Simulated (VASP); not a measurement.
# CsCl (R-3m) in VASP: further runs, part 2 of 2

VASP 6.6.1. The steps go on from the part before.

### Step 3. Electric field gradients, LDA (equal xy, yz and zx shear strains of +1 %)

File INCAR:

```
SYSTEM = CsCl
PREC = Accurate
ENCUT = 400
EDIFF = 1E-8
ISMEAR = -1
SIGMA = 0.02
LREAL = .FALSE.
LASPH = .TRUE.
NELM = 120
ALGO = Normal
ISIF = 2
LWAVE = .FALSE.
LCHARG = .FALSE.
LEFG = .TRUE.
NBANDS = 15
GGA_COMPAT = .FALSE.
```

File KPOINTS:

```
regular mesh
0
G
  6 6 6
  0 0 0
```

File POSCAR:

```
CsCl
1.0
    0.0351000000      3.5275500000      3.5275500000
    3.5275500000      0.0351000000      3.5275500000
    3.5275500000      3.5275500000      0.0351000000
Cs Cl
1 1
Direct
    0.0000000000      0.0000000000      0.0000000000
    0.5000000000      0.5000000000      0.5000000000
```

Potentials or basis: VASP PAW LDA potentials, release 64 (Cs_sv, Cl).

On the command line:

```console
> cat potpaw_LDA.64/Cs_sv/POTCAR potpaw_LDA.64/Cl/POTCAR > POTCAR
> mpirun -np 1 vasp_std > vasp.out
```

OUTCAR:

```text
SYSTEM = CsCl
   PREC = Accurate
   ENCUT = 400
   EDIFF = 1E-8
   ISMEAR = -1
   LREAL = .FALSE.
   LASPH = .TRUE.
   NELM = 120
   ISIF = 2

 ion  position               nearest neighbor table
   1  0.000  0.000  0.000-
   2  0.500  0.500  0.500-

  LATTYP: Found a trigonal (rhomboedric) cell.
 ALAT       =     4.9888325303
 COS(alpha) =     0.5099250056

  Lattice vectors:

 A1 = (   0.0351000000,   3.5275500000,   3.5275500000)
 A2 = (   3.5275500000,   0.0351000000,   3.5275500000)
 A3 = (   3.5275500000,   3.5275500000,   0.0351000000)

Analysis of symmetry for initial positions (statically):
=====================================================================
 Subroutine PRICEL returns:
 Original cell was already a primitive cell.

 Routine SETGRP: Setting up the symmetry group for a
 trigonal (rhombohedral) supercell.

 Subroutine GETGRP returns: Found 12 space group operations
 (whereof 12 operations were pure point group operations)
 out of a pool of 12 trial point group operations.

The static configuration has the point symmetry D_3d.

Analysis of symmetry for dynamics (positions and initial velocities):
=====================================================================
 Subroutine PRICEL returns:
 Original cell was already a primitive cell.

 Routine SETGRP: Setting up the symmetry group for a
 trigonal (rhombohedral) supercell.

 Subroutine GETGRP returns: Found 12 space group operations
 (whereof 12 operations were pure point group operations)
 out of a pool of 12 trial point group operations.

The dynamic configuration has the point symmetry D_3d.

 Subroutine INISYM returns: Found 12 space group operations
 (whereof 12 operations are pure point group operations),
 and found     1 'primitive' translations

----------------------------------------------------------------------------------------

                                     Primitive cell

  volume of cell :      86.4806

  direct lattice vectors                    reciprocal lattice vectors
     0.035100000  3.527550000  3.527550000    -0.143874715  0.142457230  0.142457230
     3.527550000  0.035100000  3.527550000     0.142457230 -0.143874715  0.142457230
     3.527550000  3.527550000  0.035100000     0.142457230  0.142457230 -0.143874715

  length of vectors
     4.988832530  4.988832530  4.988832530     0.247564251  0.247564251  0.247564251

  position of ions in fractional coordinates (direct lattice)
     0.000000000  0.000000000  0.000000000
     0.500000000  0.500000000  0.500000000

  ion indices of the primitive-cell ions
   primitive index   ion index
                 1           1
                 2           2

----------------------------------------------------------------------------------------

 KPOINTS: regular mesh

Automatic generation of k-mesh.
 Grid dimensions read from file:
 generate k-points for:    6    6    6

 Generating k-lattice:

  Cartesian coordinates                     Fractional coordinates (reciprocal lattice)
    -0.023979119  0.023742872  0.023742872     0.166666667  0.000000000  0.000000000
[... 74 lines left out ...]
   ISMEAR =    -1;   SIGMA  =   0.02  broadening in eV -4-tet -1-fermi 0-gaus
   EFERMI_NEDOS =   21; number of points for ismear=-14 and -15
   IALGO  =     38    algorithm
   IMIX   =      4    mixing-type and parameters
     AMIX     =   0.40;   BMIX     =  1.00
     AMIX_MAG =   1.60;   BMIX_MAG =  1.00
  volume/ion in A,a.u.               =      43.24       291.80
  Fermi-wavevector in a.u.,A,eV,Ry     =   0.932843  1.762818 11.839735  0.870196
  Thomas-Fermi vector in A             =   2.059483
   LORBIT       =      0    0 simple, 1 ext, 2 COOP (PROOUT), +10 PAW based schemes
   GGA     = CA    functional components
   LHFCALC =     F    Hartree Fock is set to
   AEXX    =    0.0000 exact exchange contribution
   IVDW    =     0    specifies the selected vdW correction
   LEPSILON=     F    determine dielectric tensor
   LRPA    =     F    only Hartree local field effects (RPA)
 non-spin polarized calculation
  energy-cutoff  :      400.00
  volume of cell :       86.48
 maximum number of plane-waves:      1588
 NGX is ok and might be reduce to    36
   NGX = 17   NGY = 17   NGZ = 17

 number of electron      16.0000000 magnetization

 Free energy of the ion-electron system (eV)
  ---------------------------------------------------
  ext. energy  EPLUGINS =         0.00000000
  ---------------------------------------------------
  free energy    TOTEN  =        -7.19666170 eV

  energy without entropy =       -7.19666170  energy(sigma->0) =       -7.19666170

 E-fermi :  -1.3171     XC(G=0):  -7.6151

 val. band max:       -1.7752657765   @ k =   0.5000   0.5000   0.0000
 cond. band min:       2.6975379966   @ k =   0.0000   0.0000   0.0000
 fundamental gap:      4.4728037730
 Fermi energy:        -1.3170537407

 k-point     1 :       0.0000    0.0000    0.0000
  band No.  band energies     occupation
      1     -20.6860      2.00000
      2     -13.5563      2.00000
      3      -7.4056      2.00000
      4      -7.3981      2.00000
      5      -7.3981      2.00000
      6      -1.8017      2.00000
      7      -1.7918      2.00000
      8      -1.7918      2.00000
      9       2.6975      0.00000
     10       4.9386      0.00000
     11       5.0469      0.00000
     12       5.0469      0.00000
     13       5.9729      0.00000
     14       5.9729      0.00000
[... 401 lines left out ...]
      2     -13.5734      2.00000
      3      -7.7734      2.00000
      4      -7.6409      2.00000
      5      -7.4678      2.00000
      6      -2.0961      2.00000
      7      -1.8100      2.00000
      8      -1.8015      2.00000
      9       4.0693      0.00000
     10       5.6599      0.00000
     11       5.8286      0.00000
     12       7.2955      0.00000
     13       7.6714      0.00000
     14       8.3596      0.00000
     15       9.1466      0.00000

 [... further k-points ...]
[... 5 lines left out ...]
  --------------------------------------------------------------------------------------
  -------------------------------------------------------------------------------------
  Total       -0.9200400     -0.9200400     -0.9200400     -0.0262360     -0.0262360     -0.0262360
  in kB      -17.0450543    -17.0450543    -17.0450543     -0.4860586     -0.4860586     -0.4860586
  external PRESSURE =     -17.0450543 kB  Pullay stress =       0.0000000 kB

 VOLUME and BASIS-vectors are now :
 -----------------------------------------------------------------------------
  energy-cutoff  :      400.00
  volume of cell :       86.48
      direct lattice vectors                 reciprocal lattice vectors
     0.035100000  3.527550000  3.527550000    -0.143874715  0.142457230  0.142457230
     3.527550000  0.035100000  3.527550000     0.142457230 -0.143874715  0.142457230
     3.527550000  3.527550000  0.035100000     0.142457230  0.142457230 -0.143874715

 POSITION                                       TOTAL-FORCE (eV/Angst)
 -----------------------------------------------------------------------------------
      0.00000      0.00000      0.00000        -0.000000      0.000000      0.000000
      3.54510      3.54510      3.54510         0.000000     -0.000000     -0.000000
 -----------------------------------------------------------------------------------
    total drift:                                0.000000      0.000000      0.000000

  FREE ENERGIE OF THE ION-ELECTRON SYSTEM (eV)
  ---------------------------------------------------
  free  energy   TOTEN  =        -7.1966617032 eV

  energy  without entropy=       -7.1966617032  energy(sigma->0) =       -7.19666170

 Electric field gradients (V/A^2)
---------------------------------------------------------------------
 ion       V_xx      V_yy      V_zz      V_xy      V_xz      V_yz
---------------------------------------------------------------------
   1       0.000    -0.000    -0.000    -2.322    -2.322    -2.322
   2       0.000     0.000    -0.000     0.473     0.473     0.473
---------------------------------------------------------------------

 Electric field gradients after diagonalization (V/A^2)
 (convention: |V_zz| > |V_xx| > |V_yy|)
----------------------------------------------------------------------
 ion       V_xx      V_yy      V_zz     asymmetry (V_yy - V_xx)/ V_zz
----------------------------------------------------------------------
   1       2.322     2.322    -4.644       0.000
   2      -0.473    -0.473     0.947       0.000
----------------------------------------------------------------------

           NMR quadrupolar parameters

 Cq : quadrupolar parameter    Cq=e*Q*V_zz/h
 eta: asymmetry parameters     (V_yy - V_xx)/ V_zz
 Q  : nuclear electric quadrupole moment in mb (millibarn)
----------------------------------------------------------------------
 ion       Cq(MHz)       eta       Q (mb)
----------------------------------------------------------------------
   1      -0.011       0.000       1.000
   2       0.002       0.000       1.000
----------------------------------------------------------------------
```

OSZICAR:

```text
N       E                     dE             d eps       ncg     rms          rms(c)
DAV:   1     0.840747176438E+02    0.84075E+02   -0.55042E+03   960   0.733E+02
DAV:   2    -0.697418018287E+00   -0.84772E+02   -0.76749E+02  1387   0.145E+02
DAV:   3    -0.757441046279E+01   -0.68770E+01   -0.68531E+01  1205   0.462E+01
DAV:   4    -0.764296686801E+01   -0.68556E-01   -0.68542E-01  1191   0.567E+00
DAV:   5    -0.764387485877E+01   -0.90799E-03   -0.90791E-03  1268   0.655E-01    0.231E+00
DAV:   6    -0.724295448389E+01    0.40092E+00   -0.54556E-01  1177   0.370E+00    0.166E+00
DAV:   7    -0.719864048726E+01    0.44314E-01   -0.11264E-01  1250   0.163E+00    0.972E-01
DAV:   8    -0.719613252761E+01    0.25080E-02   -0.11197E-02  1149   0.616E-01    0.148E-01
DAV:   9    -0.719653113197E+01   -0.39860E-03   -0.20468E-03  1212   0.230E-01    0.118E-01
DAV:  10    -0.719665005422E+01   -0.11892E-03   -0.21286E-04  1114   0.927E-02    0.148E-02
DAV:  11    -0.719666035715E+01   -0.10303E-04   -0.16389E-05  1198   0.238E-02    0.513E-03
DAV:  12    -0.719666195595E+01   -0.15988E-05   -0.50414E-06  1114   0.116E-02    0.258E-03
DAV:  13    -0.719666171697E+01    0.23898E-06   -0.43825E-07  1247   0.356E-03    0.990E-04
DAV:  14    -0.719666170381E+01    0.13159E-07   -0.14629E-07  1184   0.196E-03    0.202E-04
DAV:  15    -0.719666170317E+01    0.64313E-09   -0.26403E-09   795   0.341E-04
   1 F= -.71966617E+01 E0= -.71966617E+01  d E =-.134569E-10
```

Run time: 54 s. Hardware: 1 thread of Intel Xeon 8259CL, shared host; peak memory 0.18 GiB.

What came out:

```yaml
Free_energy: -7.1967 eV
Pressure: -1.7 GPa
Band_gap_on_the_k_mesh: 4.47 eV (least direct gap 4.49 eV)
Largest_electric_field_gradient_by_atom: Cs -4.6; Cl +0.9 V/Å²
```

Electric field gradients, principal values (V/Å²):
```
atom   least  middle  greatest (by size)
1 Cs   2.322   2.322              -4.644
2 Cl  -0.473  -0.473               0.947
```

Caveat: the cell differs from its parent crystal (equal xy, yz and zx shear strains of +1 %); without QUAD_EFG the Cq values of the log hold for a quadrupole moment of 1 mb, not for the nuclei; spin-orbit coupling is left out, which moves the levels of the heavy elements. A k mesh can miss the band edges.
